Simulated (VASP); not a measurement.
# FeCuC6N6 (Fm-3m) in VASP: single point with PBE

Aim: the single point of FeCuC6N6 with PBE.

All numbers are computed with VASP 6.6.1; they aren't measurements. Logs are shortened: lines on timing, memory, paths and dates and some standing lists are left out, and cuts for length are marked.

### 1 The cell of the first run

The structure is cubic, space group Fm-3m (No. 225). The conventional cell has a = 10.234 Å, b = 10.234 Å, c = 10.234 Å, α = 90.00°, β = 90.00°, γ = 90.00°. Fe (site symmetry m-3m) has 6 N at 2.03 Å within 2.7 Å. Within 2.5 Å of Cu (site symmetry m-3m) lie 6 C at 1.92 Å. Within 1.6 Å of C (site symmetry 4mm) lie 1 N at 1.17 Å. Within 1.6 Å of N (site symmetry 4mm) lie 1 C at 1.17 Å.

### 2 Single point, PBE, collinear spin, ferromagnetic start

Contents of INCAR:

```
SYSTEM = FeCuC6N6
PREC = Accurate
ENCUT = 520
EDIFF = 1E-6
ISMEAR = 0
SIGMA = 0.1
LREAL = .False.
LASPH = .True.
NELM = 150
ALGO = Normal
ISIF = 2
LWAVE = .False.
LCHARG = .False.
ISPIN = 2
MAGMOM = 4 1 0 0 0 0 0 0 0 0 0 0 0 0
LORBIT = 11
LMAXMIX = 4
GGA = PE
NBANDS = 54
```

Contents of KPOINTS:

```
regular mesh
0
Gamma
  4 4 4
  0 0 0
```

Contents of POSCAR:

```
FeCuC6N6
1.0
    0.0000000000      5.1170000000      5.1170000000
    5.1170000000      0.0000000000      5.1170000000
    5.1170000000      5.1170000000      0.0000000000
Fe Cu C N
1 1 6 6
Direct
    0.5000000000      0.5000000000      0.5000000000
    0.0000000000      0.0000000000      0.0000000000
    0.8126832100      0.1873167900      0.1873167900
    0.1873167900      0.8126832100      0.1873167900
    0.1873167900      0.1873167900      0.8126832100
    0.1873167900      0.8126832100      0.8126832100
    0.8126832100      0.1873167900      0.8126832100
    0.8126832100      0.8126832100      0.1873167900
    0.6983584100      0.3016415900      0.3016415900
    0.3016415900      0.6983584100      0.3016415900
    0.3016415900      0.3016415900      0.6983584100
    0.3016415900      0.6983584100      0.6983584100
    0.6983584100      0.3016415900      0.6983584100
    0.6983584100      0.6983584100      0.3016415900
```

Potentials or basis: VASP PAW PBE potentials, release 64 (Fe, Cu, C, N).

Launch:

```
$ cat potpaw_PBE.64/Fe/POTCAR potpaw_PBE.64/Cu/POTCAR potpaw_PBE.64/C/POTCAR potpaw_PBE.64/N/POTCAR > POTCAR
$ mpirun -np 1 vasp_std > vasp.out
```

OUTCAR:

```text
SYSTEM = FeCuC6N6
   PREC = Accurate
   ENCUT = 520
   EDIFF = 1E-6
   ISMEAR = 0
   LREAL = .False.
   LASPH = .True.
   NELM = 150
   ISIF = 2
   ISPIN = 2
   LORBIT = 11
   GGA = PE

 ion  position               nearest neighbor table
   1  0.500  0.500  0.500-   9 2.03  10 2.03  11 2.03  12 2.03  13 2.03  14 2.03
   2  0.000  0.000  0.000-   3 1.92   4 1.92   5 1.92   6 1.92   7 1.92   8 1.92
   3  0.813  0.187  0.187-   9 1.17   2 1.92
   4  0.187  0.813  0.187-  10 1.17   2 1.92
   5  0.187  0.187  0.813-  11 1.17   2 1.92
   6  0.187  0.813  0.813-  12 1.17   2 1.92
   7  0.813  0.187  0.813-  13 1.17   2 1.92
   8  0.813  0.813  0.187-  14 1.17   2 1.92
   9  0.698  0.302  0.302-   3 1.17   1 2.03
  10  0.302  0.698  0.302-   4 1.17   1 2.03
  11  0.302  0.302  0.698-   5 1.17   1 2.03
  12  0.302  0.698  0.698-   6 1.17   1 2.03
  13  0.698  0.302  0.698-   7 1.17   1 2.03
  14  0.698  0.698  0.302-   8 1.17   1 2.03

  LATTYP: Found a face centered cubic cell.
 ALAT       =    10.2340000000

  Lattice vectors:

 A1 = (   0.0000000000,   5.1170000000,   5.1170000000)
 A2 = (   5.1170000000,   0.0000000000,   5.1170000000)
 A3 = (   5.1170000000,   5.1170000000,   0.0000000000)

Analysis of symmetry for initial positions (statically):
=====================================================================
 Subroutine PRICEL returns:
 Original cell was already a primitive cell.

 Routine SETGRP: Setting up the symmetry group for a
 face centered cubic supercell.

 Subroutine GETGRP returns: Found 48 space group operations
 (whereof 48 operations were pure point group operations)
 out of a pool of 48 trial point group operations.

The static configuration has the point symmetry O_h .

Analysis of symmetry for dynamics (positions and initial velocities):
=====================================================================
 Subroutine PRICEL returns:
 Original cell was already a primitive cell.

 Routine SETGRP: Setting up the symmetry group for a
 face centered cubic supercell.

 Subroutine GETGRP returns: Found 48 space group operations
 (whereof 48 operations were pure point group operations)
 out of a pool of 48 trial point group operations.

The dynamic configuration has the point symmetry O_h .

Analysis of structural, dynamic, and magnetic symmetry:
=====================================================================
 Subroutine PRICEL returns:
 Original cell was already a primitive cell.

 Routine SETGRP: Setting up the symmetry group for a
 face centered cubic supercell.

 Subroutine GETGRP returns: Found 48 space group operations
 (whereof 48 operations were pure point group operations)
 out of a pool of 48 trial point group operations.

The overall configuration has the point symmetry O_h .

 Subroutine INISYM returns: Found 48 space group operations
 (whereof 48 operations are pure point group operations),
 and found     1 'primitive' translations

----------------------------------------------------------------------------------------

                                     Primitive cell

  volume of cell :     267.9639

  direct lattice vectors                    reciprocal lattice vectors
     0.000000000  5.117000000  5.117000000    -0.097713504  0.097713504  0.097713504
     5.117000000  0.000000000  5.117000000     0.097713504 -0.097713504  0.097713504
     5.117000000  5.117000000  0.000000000     0.097713504  0.097713504 -0.097713504

  length of vectors
     7.236530799  7.236530799  7.236530799     0.169244754  0.169244754  0.169244754

  position of ions in fractional coordinates (direct lattice)
     0.500000000  0.500000000  0.500000000
     0.000000000  0.000000000  0.000000000
     0.812683210  0.187316790  0.187316790
     0.187316790  0.812683210  0.187316790
     0.187316790  0.187316790  0.812683210
     0.187316790  0.812683210  0.812683210
     0.812683210  0.187316790  0.812683210
     0.812683210  0.812683210  0.187316790
     0.698358410  0.301641590  0.301641590
     0.301641590  0.698358410  0.301641590
     0.301641590  0.301641590  0.698358410
     0.301641590  0.698358410  0.698358410
     0.698358410  0.301641590  0.698358410
     0.698358410  0.698358410  0.301641590

  ion indices of the primitive-cell ions
   primitive index   ion index
                 1           1
                 2           2
                 3           3
                 4           4
                 5           5
                 6           6
                 7           7
                 8           8
                 9           9
                10          10
                11          11
[... 36 lines left out ...]
  0.500000  0.250000  0.000000     24.000000
 -0.250000  0.250000  0.000000     12.000000
  0.500000  0.500000  0.000000      3.000000
 -0.250000  0.500000  0.250000      6.000000
   k-points           NKPTS =      8   k-points in BZ     NKDIM =      8   number of bands    NBANDS=     54
   number of dos      NEDOS =    301   number of ions     NIONS =     14
   total plane-waves  NPLWV = 157464
   dimension x,y,z NGX =    54 NGY =   54 NGZ =   54
   dimension x,y,z NGXF=   108 NGYF=  108 NGZF=  108
   ions per type =               1   1   6   6
   NGX,Y,Z   is equivalent  to a cutoff of  12.41, 12.41, 12.41 a.u.
   NGXF,Y,Z  is equivalent  to a cutoff of  24.81, 24.81, 24.81 a.u.
 SYSTEM =  FeCuC6N6
   PREC   = accura    normal or accurate (medium, high low for compatibility)
   ISTART =      0    job   : 0-new  1-cont  2-samecut
   ICHARG =      2    charge: 1-file 2-atom 10-const
   ISPIN  =      2    spin polarized calculation?
   LNONCOLLINEAR =      F non collinear calculations
   LSORBIT =      F    spin-orbit coupling
   LASPH  =      T    aspherical Exc in radial PAW
   ENCUT  =  520.0 eV  38.22 Ry    6.18 a.u.  13.46 13.46 13.46*2*pi/ulx,y,z
   NELM   =    150;   NELMIN=  2; NELMDL= -5     # of ELM steps
   EDIFF  = 0.1E-05   stopping-criterion for ELM
   LREAL  =      F    real-space projection
   EDIFFG = 0.1E-04   stopping-criterion for IOM
   NSW    =      0    number of steps for IOM
   IBRION =     -1    ionic relax: 0-MD 1-quasi-New 2-CG
   NFREE  =      0    steps in history (QN), initial steepest desc. (CG)
   ISIF   =      2    stress and relaxation
   ISYM   =      2    0-nonsym 1-usesym 2-fastsym
   POTIM  = 0.5000    time-step for ionic-motion
   TEBEG  =    0.0;   TEEND  =   0.0 temperature during run
   PSTRESS=    0.0 pullay stress
   NELECT =      73.0000    total number of electrons
   NUPDOWN=      -1.0000    fix difference up-down
   EMIN   =  10.00;   EMAX   =-10.00  energy-range for DOS
   EFERMI =   0.00;   METHOD = LEGACY
   ISMEAR =     0;   SIGMA  =   0.10  broadening in eV -4-tet -1-fermi 0-gaus
   EFERMI_NEDOS =   21; number of points for ismear=-14 and -15
   IALGO  =     38    algorithm
   IMIX   =      4    mixing-type and parameters
     AMIX     =   0.40;   BMIX     =  1.00
     AMIX_MAG =   1.60;   BMIX_MAG =  1.00
  volume/ion in A,a.u.               =      19.14       129.16
  Fermi-wavevector in a.u.,A,eV,Ry     =   1.061265  2.005499 15.324006  1.126283
  Thomas-Fermi vector in A             =   2.196675
   LORBIT       =     11    0 simple, 1 ext, 2 COOP (PROOUT), +10 PAW based schemes
   GGA     = PE    functional components
   LHFCALC =     F    Hartree Fock is set to
   AEXX    =    0.0000 exact exchange contribution
   IVDW    =     0    specifies the selected vdW correction
   LEPSILON=     F    determine dielectric tensor
   LRPA    =     F    only Hartree local field effects (RPA)
 spin polarized calculation
 Gauss-broadening in eV      SIGMA  =   0.10
  energy-cutoff  :      520.00
  volume of cell :      267.96
 maximum number of plane-waves:      7243
 NGX is ok and might be reduce to    54
   NGX = 27   NGY = 27   NGZ = 27

 number of electron      73.0000022 magnetization       2.0654831

 Free energy of the ion-electron system (eV)
  ---------------------------------------------------
  ext. energy  EPLUGINS =         0.00000000
  ---------------------------------------------------
  free energy    TOTEN  =      -107.40686052 eV

  energy without entropy =     -107.34076534  energy(sigma->0) =     -107.37381293

 E-fermi :  -1.5074     XC(G=0):  -7.0086

 val. band max:       -1.5300740136   @ k =   0.5000   0.2500   0.0000
 cond. band min:      -1.4826803451   @ k =   0.5000   0.5000   0.0000
 fundamental gap:      0.0473936686
 Fermi energy:        -1.5073929269

 spin component 1

 k-point     1 :       0.0000    0.0000    0.0000
  band No.  band energies     occupation
      1     -19.2041      1.00000
      2     -18.9311      1.00000
      3     -18.9311      1.00000
      4     -18.9311      1.00000
      5     -18.8470      1.00000
      6     -18.8470      1.00000
[... 397 lines left out ...]
     47       3.4735      0.00000
     48       3.7365      0.00000
 Fermi energy:        -1.5073929269

 spin component 2

 k-point     1 :       0.0000    0.0000    0.0000
  band No.  band energies     occupation
      1     -19.1619      1.00000
      2     -18.8912      1.00000
      3     -18.8912      1.00000
      4     -18.8912      1.00000
      5     -18.8070      1.00000
      6     -18.8070      1.00000
[... 397 lines left out ...]
     47       3.6511      0.00000
     48       3.9351      0.00000
 [bands above 48 left out]

------------------------ aborting loop because EDIFF is reached ----------------------------------------

  FORCE on cell =-STRESS in cart. coord.  units (eV):
  Direction    XX          YY          ZZ          XY          YZ          ZX
  --------------------------------------------------------------------------------------
  -------------------------------------------------------------------------------------
  Total       -2.0546439     -2.0546439     -2.0546439     -0.0000000      0.0000000     -0.0000000
  in kB      -12.2848794    -12.2848794    -12.2848794     -0.0000000      0.0000000     -0.0000000
  external PRESSURE =     -12.2848794 kB  Pullay stress =       0.0000000 kB

 VOLUME and BASIS-vectors are now :
 -----------------------------------------------------------------------------
  energy-cutoff  :      520.00
  volume of cell :      267.96
      direct lattice vectors                 reciprocal lattice vectors
     0.000000000  5.117000000  5.117000000    -0.097713504  0.097713504  0.097713504
     5.117000000  0.000000000  5.117000000     0.097713504 -0.097713504  0.097713504
     5.117000000  5.117000000  0.000000000     0.097713504  0.097713504 -0.097713504

 POSITION                                       TOTAL-FORCE (eV/Angst)
 -----------------------------------------------------------------------------------
      5.11700      5.11700      5.11700         0.000000      0.000000     -0.000000
      0.00000      0.00000      0.00000         0.000000      0.000000     -0.000000
      1.91700      5.11700      5.11700         1.578341      0.000000     -0.000000
      5.11700      1.91700      5.11700         0.000000      1.578341     -0.000000
      5.11700      5.11700      1.91700         0.000000      0.000000      1.578341
      8.31700      5.11700      5.11700        -1.578341      0.000000     -0.000000
      5.11700      8.31700      5.11700         0.000000     -1.578341     -0.000000
      5.11700      5.11700      8.31700         0.000000      0.000000     -1.578341
      3.08700      5.11700      5.11700         0.742595      0.000000     -0.000000
      5.11700      3.08700      5.11700         0.000000      0.742595     -0.000000
      5.11700      5.11700      3.08700         0.000000      0.000000      0.742595
      7.14700      5.11700      5.11700        -0.742595      0.000000     -0.000000
      5.11700      7.14700      5.11700         0.000000     -0.742595     -0.000000
      5.11700      5.11700      7.14700         0.000000      0.000000     -0.742595
 -----------------------------------------------------------------------------------
    total drift:                               -0.000000     -0.000000     -0.000000

  FREE ENERGIE OF THE ION-ELECTRON SYSTEM (eV)
  ---------------------------------------------------
  free  energy   TOTEN  =      -107.4068605162 eV

  energy  without entropy=     -107.3407653397  energy(sigma->0) =     -107.37381293

 total charge

# of ion       s       p       d       tot
------------------------------------------
    1        0.345   0.542   6.137   7.024
    2        0.525   0.913   8.949  10.386
    3        0.949   1.629   0.000   2.578
    4        0.949   1.629   0.000   2.578
    5        0.949   1.629   0.000   2.578
    6        0.949   1.629   0.000   2.578
    7        0.949   1.629   0.000   2.578
    8        0.949   1.629   0.000   2.578
    9        1.300   2.557   0.000   3.857
   10        1.300   2.557   0.000   3.857
   11        1.300   2.557   0.000   3.857
   12        1.300   2.557   0.000   3.857
   13        1.300   2.557   0.000   3.857
   14        1.300   2.557   0.000   3.857
--------------------------------------------------
tot         14.363  26.570  15.086  56.019

 magnetization (x)

# of ion       s       p       d       tot
------------------------------------------
    1        0.006   0.009   0.656   0.671
    2       -0.009  -0.015   0.548   0.524
    3        0.047   0.069   0.000   0.116
    4        0.047   0.069   0.000   0.116
    5        0.047   0.069   0.000   0.116
    6        0.047   0.069   0.000   0.116
    7        0.047   0.069   0.000   0.116
    8        0.047   0.069   0.000   0.116
    9        0.003  -0.019   0.000  -0.016
   10        0.003  -0.019   0.000  -0.016
   11        0.003  -0.019   0.000  -0.016
   12        0.003  -0.019   0.000  -0.016
   13        0.003  -0.019   0.000  -0.016
   14        0.003  -0.019   0.000  -0.016
--------------------------------------------------
tot          0.300   0.295   1.203   1.799
```

It took 23 min on 1 thread of Intel Xeon 8259CL, shared host; peak memory 0.64 GiB.

What came out:

```yaml
Free_energy: -107.4069 eV
Pressure: -1.2 GPa
Largest_force: 1.578 eV/Å
Net_moment: 2.07 μB per cell
Site_moments: Fe +0.67; Cu +0.52; C +0.12; N -0.02 μB
Valence_electrons_inside_the_program's_atomic_spheres: Fe 7.02; Cu 10.39; C 2.58; N 3.86
```

Forces in eV/Å, atoms in the order of the input:
```
Fe   0.000  0.000  0.000
Cu   0.000  0.000  0.000
C    1.578  0.000  0.000
C    0.000  1.578  0.000
C    0.000  0.000  1.578
C   -1.578  0.000  0.000
C    0.000 -1.578  0.000
C    0.000  0.000 -1.578
N    0.743  0.000  0.000
N    0.000  0.743  0.000
N    0.000  0.000  0.743
N   -0.743  0.000  0.000
N    0.000 -0.743  0.000
N    0.000  0.000 -0.743
```

Caveat: forces of over 1 eV/Å act on the atoms, so gaps and moduli don't describe the material at rest. With open d or f shells a metallic result of PBE can be an artefact of self-interaction; +U or a hybrid may open a gap.
